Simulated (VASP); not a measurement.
Write the native input for VASP 6.6.1 that does the following.

```yaml
Task: single point
Functional: HSE06
Potentials_or_basis: VASP PAW PBE potentials, release 64 (Al, N)
Cutoff: 520 eV
k_mesh: 6 × 4 × 6
Occupations: gaussian, width 0.01 eV
Spin: no spin polarisation
Dipole_correction: no
Grid_for_exact_exchange_PRECFOCK: Normal
Further_INCAR_settings: ALGO = Normal; EDIFF = 1e-06; NBANDS = 16
Share_of_exact_exchange: 0.25
Screening_parameter: 0.2079 1/Å
```

The system is AlN.

```
Al N
1.0
     3.16489    0.00000    0.00000
     0.00000    4.47583    0.00000
     0.00000    0.00000    3.09127
Al N
2 2
Direct
  0.00000 0.99863 0.00000
  0.50000 0.49863 0.50000
  0.00000 0.25137 0.50000
  0.50000 0.75137 0.00000
```

These files were run (other wordings do the same):

POSCAR

```
AlN
1.0
    3.1648866309      0.0000000000      0.0000000000
    0.0000000000      4.4758255968      0.0000000000
    0.0000000000      0.0000000000      3.0912713701
Al N
2 2
Direct
    0.0000000000     -0.0013718303      0.0000000000
    0.5000000000      0.4986281697      0.5000000000
    0.0000000000      0.2513718303      0.5000000000
    0.5000000000      0.7513718303      0.0000000000
```

INCAR.step1

```
SYSTEM = AlN
ALGO = Normal
EDIFF = 1E-5
ENCUT = 520
GGA = PE
GGA_COMPAT = .FALSE.
ISIF = 2
ISMEAR = 0
LASPH = .TRUE.
LCHARG = .FALSE.
LREAL = .FALSE.
LWAVE = .TRUE.
NBANDS = 16
NELM = 120
PREC = Accurate
SIGMA = 0.01
```

INCAR.step2

```
SYSTEM = AlN
ALGO = Normal
EDIFF = 1E-6
ENCUT = 520
GGA = PE
GGA_COMPAT = .FALSE.
HFSCREEN = 0.2079
ISIF = 2
ISMEAR = 0
ISTART = 1
LASPH = .TRUE.
LCHARG = .FALSE.
LHFCALC = .TRUE.
LREAL = .FALSE.
LWAVE = .FALSE.
NBANDS = 16
NELM = 120
PREC = Accurate
PRECFOCK = Normal
SIGMA = 0.01
```

KPOINTS

```
k-points
0
G
  6 4 6
  0 0 0
```

Potentials or basis: VASP PAW PBE potentials, release 64 (Al, N).

Command:

```console
$ cat potpaw_PBE.64/Al/POTCAR potpaw_PBE.64/N/POTCAR > POTCAR
$ cp INCAR.step1 INCAR
$ mpirun -np 1 vasp_std > vasp.out
$ cp INCAR.step2 INCAR
$ mpirun -np 1 vasp_std > vasp.out
```

It gave:

```
Pressure               : -10.1 GPa
Largest force          : 0.017 eV/Å
Band gap on the k mesh : 4.37 eV
```

Caveat: the stress differs along the axes, from -14 to -5 GPa; the PAW data sets were made with another functional, which shifts forces and pressure a little.

Wall time 120 min on 1 thread of Intel Xeon 8259CL, on a shared host, peak memory 0.29 GiB.
